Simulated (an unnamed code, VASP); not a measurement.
This is a calculation of SiC for the unnamed code.

File input.yaml:

```yaml
crystal:
  lattice:
    - [3.1557016854, 0.0, 0.0]
    - [-1.5778508427, 2.7329178263, 0.0]
    - [0.0, 0.0, 15.4675265161]
  atoms:
    - { symbol: Si, position: [0.6666666667, 0.3333333333, 0.4583] }
    - { symbol: Si, position: [0.3333333333, 0.6666666667, 0.9583] }
    - { symbol: Si, position: [0.6666666667, 0.3333333333, 0.7917] }
    - { symbol: Si, position: [0.3333333333, 0.6666666667, 0.2917] }
    - { symbol: Si, position: [0.0, 0.0, 0.625] }
    - { symbol: Si, position: [0.0, 0.0, 0.125] }
    - { symbol: C, position: [0.6666666667, 0.3333333333, 0.3333] }
    - { symbol: C, position: [0.3333333333, 0.6666666667, 0.8333] }
    - { symbol: C, position: [0.6666666667, 0.3333333333, 0.6667] }
    - { symbol: C, position: [0.3333333333, 0.6666666667, 0.1667] }
    - { symbol: C, position: [0.0, 0.0, 0.5] }
    - { symbol: C, position: [0.0, 0.0, 0.0] }
hamiltonian:
  xc: revpbe
  pseudopotentials: { kind: paw }
kpoints:
  mp_grid: { grid: [10, 10, 2] }
scf:
  occupations: { method: fermi_dirac, width: 0.05 }
output:
  forces: true
  stress: true
  eigenvalues: true
```

Potentials or basis: unnamed-code PAW.

Launch:

```bash
$ dft run input.yaml --threads 2 --pin off --max-ram 5120MiB --backend cpu --events-out ev --progress --plain --runs-dir out
```

Question: Translate it to VASP 6.6.1. Potentials there: VASP PAW PBE potentials, release 64 (Si, C).

Answer: As run (the cutoff follows the program's own potentials):

File INCAR:

```
SYSTEM = SiC
PREC = Accurate
ENCUT = 520
EDIFF = 1E-7
ISMEAR = -1
SIGMA = 0.05
LREAL = .False.
LASPH = .True.
NELM = 80
ALGO = Normal
ISIF = 2
LWAVE = .False.
LCHARG = .True.
GGA = RE
LELF = .True.
LVHAR = .True.
NBANDS = 36
```

The input KPOINTS:

```
regular mesh
0
Gamma
  10 10 2
  0 0 0
```

POSCAR

```
SiC
1.0
    3.1557016854      0.0000000000      0.0000000000
   -1.5778508427      2.7329178263      0.0000000000
    0.0000000000      0.0000000000     15.4675265161
Si C
6 6
Direct
    0.6666666667      0.3333333333      0.4583000000
    0.3333333333      0.6666666667      0.9583000000
    0.6666666667      0.3333333333      0.7917000000
    0.3333333333      0.6666666667      0.2917000000
    0.0000000000      0.0000000000      0.6250000000
    0.0000000000      0.0000000000      0.1250000000
    0.6666666667      0.3333333333      0.3333000000
    0.3333333333      0.6666666667      0.8333000000
    0.6666666667      0.3333333333      0.6667000000
    0.3333333333      0.6666666667      0.1667000000
    0.0000000000      0.0000000000      0.5000000000
    0.0000000000      0.0000000000      0.0000000000
```

Potentials or basis: VASP PAW PBE potentials, release 64 (Si, C).

Run with:

```sh
$ cat potpaw_PBE.64/Si/POTCAR potpaw_PBE.64/C/POTCAR > POTCAR
$ mpirun -np 1 vasp_std > vasp.out
```

Both were run:

|  | VASP | unnamed code | unnamed code less VASP |
| --- | --- | --- | --- |
| gap on the k mesh at the Fermi level (eV) | 2.04 | 2.05 | +0.003 |
| least direct gap on the mesh (eV) | 3.12 | 3.12 | +0.009 |
| pressure (GPa) | -9.0 | -8.7 | +0.31 |
| traceless stress, the component that is largest in VASP (GPa) | 0.46 | 0.46 | -0.001 |
| rms of the force components (eV/Å) | 0.036 | 0.036 | 0.0000 |

VASP's potentials were made for PBE, not for revPBE. Atom by atom the forces differ by 0.000 eV/Å (rms over components).

Cost of the runs:

- unnamed code: 14 s of wall time on 2 threads of an Intel Xeon at 2.5 GHz (Skylake/Cascade Lake), started by `dft run input.yaml --threads 2 --pin off --max-ram 5120MiB --backend cpu --events-out ev --progress --plain --runs-dir out`.

Each run was timed once on a shared host, so it is rough. A time includes anything else that the run computed. The unnamed code was a development build.
